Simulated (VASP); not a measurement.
A run of VASP 6.6.1 is set up as follows.

The input INCAR:

```
PREC = Accurate
ENCUT = 520
EDIFF = 1E-6
ISMEAR = 0
SIGMA = 0.03
LREAL = Auto
LASPH = T
NELM = 120
ALGO = Normal
ISIF = 2
LWAVE = F
LCHARG = F
GGA = PE
IVDW = 12
NBANDS = 254
GGA_COMPAT = F
NELMDL = -8
```

KPOINTS

```
regular mesh
0
Gamma
  1 1 1
```

File POSCAR:

```
Zr18H2SO36
1.0
   10.7975210000      0.0000000000      0.0000000000
    5.3987600000      9.3509270000      0.0000000000
    0.0000000000      0.0000000000     19.9080690000
Zr O S H
18 36 1 2
Direct
    0.8888890000      0.2222220000      0.1624810000
    0.2222220000      0.2222220000      0.1624810000
    0.5555560000      0.2222220000      0.1624810000
    0.8888890000      0.5555560000      0.1624810000
    0.2222220000      0.5555560000      0.1624810000
    0.5555560000      0.5555560000      0.1624810000
    0.8888890000      0.8888890000      0.1624810000
    0.2222220000      0.8888890000      0.1624810000
    0.5555560000      0.8888890000      0.1624810000
    0.0006457500     -0.0009444400      0.3051893000
    0.3332536700     -0.0000034600      0.3052548200
    0.6668489100     -0.0008316600      0.3051664500
    0.0001226800      0.3342270300      0.3052327300
    0.3324405600      0.3341953500      0.3052023400
    0.6679537400      0.3313851900      0.3078776200
   -0.0001755100      0.6669414700      0.3048503000
    0.3331132700      0.6663451700      0.3052727100
    0.6669905200      0.6665623100      0.3052534400
    0.1113385400      0.4439085600      0.3452784100
    0.4360038700      0.4478248400      0.3448086800
    0.7826774200      0.4474891900      0.3447973100
    0.1112489900      0.7782848800      0.3452975000
    0.4444657400      0.7778024200      0.3450269900
    0.7770616900      0.7783001600      0.3452881700
    0.1108271300      0.1110540600      0.3454014500
    0.4448024700      0.1110915000      0.3454105100
    0.7807434700      0.1053688300      0.3447187900
    0.0000000000      0.0000000000      0.1993840000
    0.3333330000      0.0000000000      0.1993840000
    0.6666670000      0.0000000000      0.1993840000
    0.0000000000      0.3333330000      0.1993840000
    0.3333330000      0.3333330000      0.1993840000
    0.6666670000      0.3333330000      0.1993840000
    0.0000000000      0.6666670000      0.1993840000
    0.3333330000      0.6666670000      0.1993840000
    0.6666670000      0.6666670000      0.1993840000
    0.8872445500      0.2230596700      0.2688707700
    0.2225016300      0.2216423800      0.2678439000
    0.5563755100      0.2231173700      0.2689076000
    0.8898081700      0.5567161300      0.2673894800
    0.2200212700      0.5567625200      0.2673477900
    0.5566069600      0.5534186900      0.2691935600
    0.8896724000      0.8872919500      0.2675410900
    0.2223269400      0.8890659800      0.2678322600
    0.5552757600      0.8890849700      0.2678208100
    0.7777780000      0.7777780000      0.1255770000
    0.1111110000      0.7777780000      0.1255770000
    0.4444440000      0.7777780000      0.1255770000
    0.7777780000      0.1111110000      0.1255770000
    0.1111110000      0.1111110000      0.1255770000
    0.4444440000      0.1111110000      0.1255770000
    0.7777780000      0.4444440000      0.1255770000
    0.1111110000      0.4444440000      0.1255770000
    0.4444440000      0.4444440000      0.1255770000
    0.6510449000      0.3607740800      0.4539554200
    0.6066455600      0.2673052800      0.4698738200
    0.7878983300      0.2656988900      0.4710442000
```

Potentials or basis: VASP PAW PBE potentials, release 64 (Zr_sv, O, S, H).

Launch:

```console
$ cat potpaw_PBE.64/Zr_sv/POTCAR potpaw_PBE.64/O/POTCAR potpaw_PBE.64/S/POTCAR potpaw_PBE.64/H/POTCAR > POTCAR
$ mpirun -np 1 vasp_gam > vasp.out
```

(1) Estimate the largest force.

(2) Estimate the dispersion energy per atom.

Answers

(1) 0.564 eV/Å.

(2) -0.167 eV.

Caveat: the k points lie up to 0.67 Å⁻¹ apart; there is no dipole correction, which matters where the two faces differ.

Cost: the PBE+D3(BJ) single point behind this (57 atoms in its input) took 26 min of wall time on one MPI rank of Intel Xeon Platinum 8259CL (Skylake/Cascade Lake). The host was shared with other jobs.
